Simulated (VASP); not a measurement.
# SnPO (P3m1) in VASP: single point with PBE+D3(BJ)

Aim: the single point of SnPO with PBE+D3(BJ).

Everything below comes from runs of VASP 6.6.1. Logs are shortened: lines on timing, memory, paths and dates and some standing lists are left out, and cuts for length are marked.

### 1 The cell of the first run

The structure is trigonal, space group P3m1 (No. 156). Conventional cell: a = 3.287 Å, b = 3.287 Å, c = 5.691 Å, α = 90.00°, β = 90.00°, γ = 120.00°. Within 2.9 Å of Sn (site symmetry 3m) lie 3 O at 2.16 Å and 3 P at 2.65 Å. P (site symmetry 3m) has 3 Sn at 2.65 Å and 6 P at 3.29 Å and 6 O at 3.38 to 3.46 Å within 3.5 Å. O (site symmetry 3m) has 3 Sn at 2.16 Å within 2.9 Å.

### 2 Single point, PBE+D3(BJ)

Contents of POSCAR:

```
SnPO
1.0
    3.2874296847      0.0000000000      0.0000000000
   -1.6437148424      2.8469976201      0.0000000000
    0.0000000000      0.0000000000      5.6912772789
Sn P O
1 1 1
Direct
    0.6666666667      0.3333333333      0.8471931969
    0.3333333333      0.6666666667      0.5217919049
    0.0000000000      0.0000000000      0.0296110883
```

Contents of INCAR.step1:

```
  ALGO = Normal
  EDIFF = 1E-6
  ENCUT = 520
  GGA = PE
  ISIF = 2
  ISMEAR = 0
  IVDW = 12
  LASPH = T
  LCHARG = T
  LREAL = F
  LWAVE = F
  NBANDS = 20
  NELM = 100
  PREC = Accurate
  SIGMA = 0.1
```

Contents of KPOINTS.step1:

```
k-points
0
Gamma
  18 18 8
```

Contents of INCAR.step2:

```
  ALGO = Normal
  EDIFF = 1E-6
  ENCUT = 520
  GGA = PE
  ICHARG = 11
  ISIF = 2
  ISMEAR = -5
  IVDW = 12
  LASPH = T
  LCHARG = F
  LORBIT = 10
  LREAL = F
  LWAVE = F
  NEDOS = 1001
  NELM = 100
  PREC = Accurate
  SIGMA = 0.1
```

Contents of KPOINTS.step2:

```
k-points
0
Gamma
  27 27 12
```

Potentials or basis: VASP PAW PBE potentials, release 64 (Sn_d, P, O).

Launch:

```console
$ cat potpaw_PBE.64/Sn_d/POTCAR potpaw_PBE.64/P/POTCAR potpaw_PBE.64/O/POTCAR > POTCAR
$ cp INCAR.step1 INCAR
$ cp KPOINTS.step1 KPOINTS
$ mpirun -np 1 vasp_std > vasp.out
$ cp INCAR.step2 INCAR
$ cp KPOINTS.step2 KPOINTS
$ mpirun -np 1 vasp_std > vasp.out
```

OUTCAR:

```text
EDIFF = 1E-6
   ENCUT = 520
   GGA = PE
   ICHARG = 11
   ISIF = 2
   ISMEAR = -5
   IVDW = 12
   LASPH = T
   LORBIT = 10
   LREAL = F
   NELM = 100
   PREC = Accurate
 IVDW          = 12

 ion  position               nearest neighbor table
   1  0.667  0.333  0.847-   3 2.16   3 2.16   3 2.16   2 2.65   2 2.65   2 2.65
   2  0.333  0.667  0.522-   1 2.65   1 2.65   1 2.65
   3  0.000  0.000  0.030-   1 2.16   1 2.16   1 2.16

  LATTYP: Found a hexagonal cell.
 ALAT       =     3.2874296847
 C/A-ratio  =     1.7312240336

  Lattice vectors:

 A1 = (   3.2874296847,   0.0000000000,   0.0000000000)
 A2 = (  -1.6437148424,   2.8469976201,   0.0000000000)
 A3 = (   0.0000000000,   0.0000000000,   5.6912772789)

Analysis of symmetry for initial positions (statically):
=====================================================================
 Subroutine PRICEL returns:
 Original cell was already a primitive cell.

 Routine SETGRP: Setting up the symmetry group for a
 hexagonal supercell.

 Subroutine GETGRP returns: Found  6 space group operations
 (whereof  6 operations were pure point group operations)
 out of a pool of 24 trial point group operations.

The static configuration has the point symmetry C_3v.

Analysis of symmetry for dynamics (positions and initial velocities):
=====================================================================
 Subroutine PRICEL returns:
 Original cell was already a primitive cell.

 Routine SETGRP: Setting up the symmetry group for a
 hexagonal supercell.

 Subroutine GETGRP returns: Found  6 space group operations
 (whereof  6 operations were pure point group operations)
 out of a pool of 24 trial point group operations.

The dynamic configuration has the point symmetry C_3v.

 Subroutine INISYM returns: Found  6 space group operations
 (whereof  6 operations are pure point group operations),
 and found     1 'primitive' translations

----------------------------------------------------------------------------------------

                                     Primitive cell

  volume of cell :      53.2664

  direct lattice vectors                    reciprocal lattice vectors
     3.287429685  0.000000000  0.000000000     0.304189016  0.175623610  0.000000000
    -1.643714842  2.846997620  0.000000000     0.000000000  0.351247220  0.000000000
     0.000000000  0.000000000  5.691277279     0.000000000  0.000000000  0.175707482

  length of vectors
     3.287429685  3.287429685  5.691277279     0.351247220  0.351247220  0.175707482

  position of ions in fractional coordinates (direct lattice)
     0.666666667  0.333333333  0.847193197
     0.333333333  0.666666667  0.521791905
     0.000000000  0.000000000  0.029611088

  ion indices of the primitive-cell ions
   primitive index   ion index
                 1           1
                 2           2
                 3           3

----------------------------------------------------------------------------------------

 KPOINTS: k-points

Automatic generation of k-mesh.
 Grid dimensions read from file:
 generate k-points for:   27   27   12

 Generating k-lattice:

  Cartesian coordinates                     Fractional coordinates (reciprocal lattice)
     0.011266260  0.006504578  0.000000000     0.037037037 -0.000000000  0.000000000
     0.000000000  0.013009156  0.000000000     0.000000000  0.037037037  0.000000000
     0.000000000  0.000000000  0.014642290     0.000000000  0.000000000  0.083333333

  Length of vectors
     0.013009156  0.013009156  0.014642290

  Shift w.r.t. Gamma in fractional coordinates (k-lattice)
     0.000000000  0.000000000  0.000000000

 TETIRR: Found  12968 inequivalent tetrahedra from    52488

 Subroutine IBZKPT returns following result:
 ===========================================

 Found    830 irreducible k-points:

 Following reciprocal coordinates:
            Coordinates               Weight
  0.000000  0.000000  0.000000      1.000000
  0.037037 -0.000000  0.000000      6.000000
  0.074074 -0.000000  0.000000      6.000000
  0.111111  0.000000  0.000000      6.000000
  0.148148 -0.000000  0.000000      6.000000
  0.185185  0.000000  0.000000      6.000000
[... 16 lines left out ...]
  0.333333  0.037037  0.000000     12.000000
  0.370370  0.037037  0.000000     12.000000
 [... further k-points ...]
   k-points           NKPTS =    830   k-points in BZ     NKDIM =    830   number of bands    NBANDS=     16
   number of dos      NEDOS =   1001   number of ions     NIONS =      3
   total plane-waves  NPLWV =  24192
   dimension x,y,z NGX =    24 NGY =   24 NGZ =   42
   dimension x,y,z NGXF=    48 NGYF=   48 NGZF=   84
   ions per type =               1   1   1
   NGX,Y,Z   is equivalent  to a cutoff of  12.14, 12.14, 12.27 a.u.
   NGXF,Y,Z  is equivalent  to a cutoff of  24.27, 24.27, 24.54 a.u.
 SYSTEM =  unknown system
   PREC   = accura    normal or accurate (medium, high low for compatibility)
   ISTART =      0    job   : 0-new  1-cont  2-samecut
   ICHARG =     11    charge: 1-file 2-atom 10-const
   ISPIN  =      1    spin polarized calculation?
   LNONCOLLINEAR =      F non collinear calculations
   LSORBIT =      F    spin-orbit coupling
   LASPH  =      T    aspherical Exc in radial PAW
   ENCUT  =  520.0 eV  38.22 Ry    6.18 a.u.   6.11  6.11 10.58*2*pi/ulx,y,z
   NELM   =    100;   NELMIN=  2; NELMDL=  0     # of ELM steps
   EDIFF  = 0.1E-05   stopping-criterion for ELM
   LREAL  =      F    real-space projection
   EDIFFG = 0.1E-04   stopping-criterion for IOM
   NSW    =      0    number of steps for IOM
   IBRION =     -1    ionic relax: 0-MD 1-quasi-New 2-CG
   NFREE  =      0    steps in history (QN), initial steepest desc. (CG)
   ISIF   =      2    stress and relaxation
   ISYM   =      2    0-nonsym 1-usesym 2-fastsym
   POTIM  = 0.5000    time-step for ionic-motion
   TEBEG  =    0.0;   TEEND  =   0.0 temperature during run
   PSTRESS=    0.0 pullay stress
   NELECT =      25.0000    total number of electrons
   NUPDOWN=      -1.0000    fix difference up-down
   EMIN   =  10.00;   EMAX   =-10.00  energy-range for DOS
   EFERMI =   0.00;   METHOD = LEGACY
   ISMEAR =    -5;   SIGMA  =   0.10  broadening in eV -4-tet -1-fermi 0-gaus
   EFERMI_NEDOS =   21; number of points for ismear=-14 and -15
   IALGO  =     38    algorithm
   IMIX   =      4    mixing-type and parameters
     AMIX     =   0.40;   BMIX     =  1.00
     AMIX_MAG =   1.60;   BMIX_MAG =  1.00
  volume/ion in A,a.u.               =      17.76       119.82
  Fermi-wavevector in a.u.,A,eV,Ry     =   1.272244  2.404192 22.022453  1.618605
  Thomas-Fermi vector in A             =   2.405133
   LORBIT       =     10    0 simple, 1 ext, 2 COOP (PROOUT), +10 PAW based schemes
   GGA     = PE    functional components
   LHFCALC =     F    Hartree Fock is set to
   AEXX    =    0.0000 exact exchange contribution
   IVDW    =    12    specifies the selected vdW correction
   LEPSILON=     F    determine dielectric tensor
   LRPA    =     F    only Hartree local field effects (RPA)
 non-spin polarized calculation
 Fermi weights with tetrahedron method with Bloechl corrections
  energy-cutoff  :      520.00
  volume of cell :       53.27
 maximum number of plane-waves:      1464

 number of electron      25.0000013 magnetization

 Free energy of the ion-electron system (eV)
  ---------------------------------------------------
  ext. energy  EPLUGINS =         0.00000000
  ---------------------------------------------------
  free energy    TOTEN  =       -14.90108345 eV

  energy without entropy =      -14.90108345  energy(sigma->0) =      -14.90108345

 E-fermi :   6.6563     XC(G=0): -10.1853

 val. band max:        6.6907377764   @ k =  -0.0370   0.1481   0.0833
 cond. band min:       6.6576033212   @ k =   0.2963   0.0741   0.2500
 fundamental gap:     -0.0331344552
 Fermi energy:         6.6563174007

 k-point     1 :       0.0000    0.0000    0.0000
  band No.  band energies     occupation
      1     -15.5592      2.00000
      2     -15.5395      2.00000
      3     -15.5395      2.00000
      4     -15.3841      2.00000
      5     -15.3841      2.00000
      6     -13.0056      2.00000
[... 8 lines left out ...]
     15      12.7049      0.00000
     16      13.5769      0.00000

 k-point     2 :       0.0370   -0.0000    0.0000
  band No.  band energies     occupation
      1     -15.5696      2.00000
      2     -15.5370      2.00000
      3     -15.5320      2.00000
      4     -15.3867      2.00000
      5     -15.3844      2.00000
      6     -12.9903      2.00000
[... 8 lines left out ...]
     15      12.7662      0.00000
     16      13.5206      0.00000

 k-point     3 :       0.0741   -0.0000    0.0000
  band No.  band energies     occupation
      1     -15.5908      2.00000
      2     -15.5295      2.00000
      3     -15.5195      2.00000
      4     -15.3940      2.00000
      5     -15.3852      2.00000
      6     -12.9454      2.00000
[... 8 lines left out ...]
     15      12.7361      0.00000
     16      13.4976      0.00000

 k-point     4 :       0.1111    0.0000    0.0000
  band No.  band energies     occupation
      1     -15.6196      2.00000
      2     -15.5177      2.00000
      3     -15.5053      2.00000
      4     -15.4042      2.00000
      5     -15.3863      2.00000
      6     -12.8730      2.00000
[... 8 lines left out ...]
     15      12.4024      0.00000
     16      13.6296      0.00000
[... 324 lines left out ...]
 k-point    22 :       0.2963    0.0370    0.0000
  band No.  band energies     occupation
      1     -15.8482      2.00000
      2     -15.4845      2.00000
      3     -15.4434      2.00000
      4     -15.3926      2.00000
      5     -15.3608      2.00000
      6     -12.1810      2.00000
[... 8 lines left out ...]
     15      10.2213      0.00000
     16      12.3856      0.00000

 k-point    23 :       0.3333    0.0370    0.0000
  band No.  band energies     occupation
      1     -15.8840      2.00000
      2     -15.4927      2.00000
      3     -15.4407      2.00000
      4     -15.3777      2.00000
      5     -15.3464      2.00000
      6     -12.0548      2.00000
[... 8 lines left out ...]
     15      10.2324      0.00000
     16      12.1310      0.00000

 k-point    24 :       0.3704    0.0370    0.0000
  band No.  band energies     occupation
      1     -15.9133      2.00000
      2     -15.4998      2.00000
      3     -15.4402      2.00000
      4     -15.3642      2.00000
      5     -15.3333      2.00000
      6     -11.9460      2.00000
[... 8 lines left out ...]
     15      10.3746      0.00000
     16      11.9335      0.00000

 [... further k-points ...]

------------------------ aborting loop because EDIFF is reached ----------------------------------------

 Edisp (eV)   -0.83301

 E8    (eV) :    -0.3415

  FORCE on cell =-STRESS in cart. coord.  units (eV):
  Direction    XX          YY          ZZ          XY          YZ          ZX
  --------------------------------------------------------------------------------------
  -------------------------------------------------------------------------------------
  Total       0.05720     0.05720    -0.00178    -0.00000     0.00000     0.00000
  in kB       1.72052     1.72052    -0.05354    -0.00000     0.00000     0.00000
  external pressure =        1.13 kB  Pullay stress =        0.00 kB

 VOLUME and BASIS-vectors are now :
 -----------------------------------------------------------------------------
  energy-cutoff  :      520.00
  volume of cell :       53.27
      direct lattice vectors                 reciprocal lattice vectors
     3.287429685  0.000000000  0.000000000     0.304189016  0.175623610  0.000000000
    -1.643714842  2.846997620  0.000000000     0.000000000  0.351247220  0.000000000
     0.000000000  0.000000000  5.691277279     0.000000000  0.000000000  0.175707482

 POSITION                                       TOTAL-FORCE (eV/Angst)
 -----------------------------------------------------------------------------------
      1.64371      0.94900      4.82161         0.000000     -0.000000     -0.076151
     -0.00000      1.89800      2.96966        -0.000000      0.000000      0.022900
      0.00000      0.00000      0.16852        -0.000000      0.000000      0.053250
 -----------------------------------------------------------------------------------
    total drift:                               -0.003378      0.001950     -0.000475

  FREE ENERGIE OF THE ION-ELECTRON SYSTEM (eV)
  ---------------------------------------------------
  free  energy   TOTEN  =       -15.7340898880 eV

  energy  without entropy=      -15.7340898880  energy(sigma->0) =      -15.73408989

 total charge

# of ion       s       p       d       tot
------------------------------------------
    1        1.037   1.032  10.190  12.258
    2        1.144   1.264   0.000   2.408
    3        1.587   3.370   0.000   4.956
--------------------------------------------------
tot          3.767   5.666  10.190  19.623
```

Run time: 3.5 min. Hardware: 1 thread of Intel Xeon 6975P-C (Granite Rapids), shared host; peak memory 0.82 GiB.

What came out:

- Valence electrons inside the program's atomic spheres: Sn 12.26; P 2.41; O 4.96
- Dispersion energy per atom: -0.278 eV

Levels at points of the mesh, in eV from the Fermi level:
| k point | band 9 | band 10 | band 11 | band 12 | band 13 | band 14 | band 15 | band 16 |
| --- | --- | --- | --- | --- | --- | --- | --- | --- |
| (0.00, 0.00, 0.00) | -3.73 | -3.73 | -1.99 | -0.66 | 1.85 | 1.85 | 6.05 | 6.92 |
| (0.00, 0.00, 0.50) | -3.73 | -3.73 | -3.64 | 1.00 | 1.89 | 1.89 | 5.46 | 6.78 |

Caveat: spin-orbit coupling is left out, which moves the levels of the heavy elements; an odd number of electrons without spin polarisation forces a metal; a magnetic or distorted state may lie lower.
